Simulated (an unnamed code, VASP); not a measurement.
**Two plane-wave programs on TiSi**

Contents of INCAR:

```
  ALGO = Normal
  EDIFF = 1E-8
  ENCUT = 400
  GGA = PE
  GGA_COMPAT = F
  ISIF = 2
  ISMEAR = -1
  LASPH = T
  LCHARG = F
  LEFG = T
  LREAL = F
  LWAVE = F
  NBANDS = 15
  NELM = 120
  PREC = Accurate
  SIGMA = 0.05
```

File KPOINTS:

```
k-points
0
Gamma
  12 12 12
```

POSCAR

```
TiSi
1.0
    0.0000000000      2.8463310718      2.8463310718
    2.8463310718      0.0000000000      2.8463310718
    2.8463310718      2.8463310718      0.0000000000
Ti Si
1 1
Direct
    0.0000000000      0.0000000000      0.0000000000
    0.2500000000      0.2500000000      0.2500000000
```

Input for the unnamed code:

```yaml
crystal:
  lattice:
    - [0.0, 2.8463310718, 2.8463310718]
    - [2.8463310718, 0.0, 2.8463310718]
    - [2.8463310718, 2.8463310718, 0.0]
  atoms:
    - { symbol: Ti, position: [0.0, 0.0, 0.0] }
    - { symbol: Si, position: [0.25, 0.25, 0.25] }
kpoints:
  mp_grid: { grid: [12, 12, 12] }
scf:
  occupations: { method: fermi_dirac, width: 0.05 }
hamiltonian:
  xc: pbe
  pseudopotentials: { kind: paw }
output:
  forces: true
  stress: true
  eigenvalues: true
  efg: { contact_densities: true }
  write_density: true
  write_potential: true
  elf: true
  volumetric_format: npy
```

Alike in both runs: task electric field gradients; functional PBE; k mesh 12 × 12 × 12; occupations fermi-dirac, width 0.05 eV; no spin polarisation.

|  | VASP | unnamed code |
| --- | --- | --- |
| version | VASP 6.6.1 | unnamed code |
| potentials or method | VASP PAW PBE potentials, release 64 (Ti_sv, Si) | PAW with the unnamed code's default frozen-core files, scalar-relativistic |
| plane-wave cutoff (eV) | 400 | 420 |
| valence electrons in the cell | 16 | 16 |

```tsv
	VASP	unnamed code	unnamed code less VASP
pressure (GPa)	3.3	3.5	+0.22
```

With one functional, cell and mesh, what is left measures potentials, basis and numerics.

Time and hardware:

|  | unnamed code | VASP |
| --- | --- | --- |
| wall time | 6.1 s | not given |
| run on | 1 thread | 1 core |
| processor | Arm Neoverse V1 | Intel Xeon (Emerald Rapids) |
| launch command | `dft run input.yaml --threads 1 --pin off --max-ram 2048MiB --backend cpu --events-out ev --progress --plain --runs-dir out` | `mpirun -np 1 vasp_std > vasp.out` |

Each run was timed once on a shared host, so it is rough. A time includes anything else that the run computed. The unnamed code was a development build. These times show the scale of the cost.
